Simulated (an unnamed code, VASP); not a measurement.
TaN: VASP beside the unnamed code

The input INCAR:

```
SYSTEM = TaN
PREC = Accurate ; ENCUT = 700
EDIFF = 1E-6 ; ISMEAR = 0
SIGMA = 0.15 ; LREAL = .False.
LASPH = .True. ; NELM = 120
ALGO = Normal ; ISIF = 2
LWAVE = .False. ; LCHARG = .False.
GGA = CA ; NBANDS = 16
GGA_COMPAT = .False.
```

File KPOINTS:

```
Automatic mesh
0
Gamma
  18 18 18
  0 0 0
```

POSCAR

```
TaN
1.0
    0.0000000000      2.2031871567      2.1742693740
    2.2031871567      0.0000000000      2.1742693740
    2.2031871567      2.2031871567      0.0000000000
Ta N
1 1
Direct
    0.4989105691      0.5010894309      0.5010894309
    0.0140736932     -0.0140736932     -0.0140736932
```

Input for the unnamed code:

```yaml
crystal:
  lattice:
    - [0.0, 2.2031871567, 2.174269374]
    - [2.2031871567, 0.0, 2.174269374]
    - [2.2031871567, 2.2031871567, 0.0]
  atoms:
    - { symbol: Ta, position: [0.4989105691, 0.5010894309, 0.5010894309] }
    - { symbol: "N", position: [0.0140736932, -0.0140736932, -0.0140736932] }
basis:
  ecutwfc: 520.0
kpoints:
  mp_grid: { grid: [18, 18, 18] }
hamiltonian:
  xc: lda
scf:
  occupations: { method: gaussian, width: 0.15 }
output:
  forces: true
  stress: true
  eigenvalues: true
```

Change from the starting cell: mode 4 frozen in at -0.061 Å, equal normal strain along x and y +0.0133.

Alike in both runs: task single point; functional LDA; k mesh 18 × 18 × 18; occupations gaussian, width 0.15 eV; no spin polarisation.

|  | VASP | unnamed code |
| --- | --- | --- |
| version | VASP 6.6.1 | unnamed code |
| potentials or method | VASP PAW LDA potentials, release 64 (Ta_sv_GW, N) | scalar-relativistic, plane waves, PAW |
| plane-wave cutoff (eV) | 700 | 520 |
| valence electrons in the cell | 18 | 18 |

|  | VASP | unnamed code | unnamed code less VASP |
| --- | --- | --- | --- |
| gap on the k mesh at the Fermi level (eV) | none | none | - |
| pressure (GPa) | -7.6 | -8.6 | -0.96 |
| traceless stress, the component that is largest in VASP (GPa) | 4.64 | 4.58 | -0.061 |
| rms of the force components (eV/Å) | 0.274 | 0.267 | -0.0066 |

LDA's correlation is that of Perdew and Zunger in VASP and of Perdew and Wang (1992) in the unnamed code. Atom by atom the forces differ by 0.007 eV/Å (rms over components). A gap of «none» marks a metal or a gap that the smearing closes.

Neither program's run includes spin-orbit coupling.

Time and hardware:

|  | VASP | unnamed code |
| --- | --- | --- |
| wall time | not given | 18 s |
| run on | 1 core | 1 thread |
| processor | Intel Xeon Platinum 8259CL (Skylake/Cascade Lake) | Intel Xeon 6975P-C (Granite Rapids) |
| launch command | `mpirun -np 1 vasp_std > vasp.out` | `dft run input.yaml --threads 1 --pin off --max-ram 2048MiB --backend cpu --events-out ev --progress --plain --runs-dir out` |

Each run was timed once on a shared host, so it is rough. A time includes anything else that the run computed. The unnamed code was a development build.
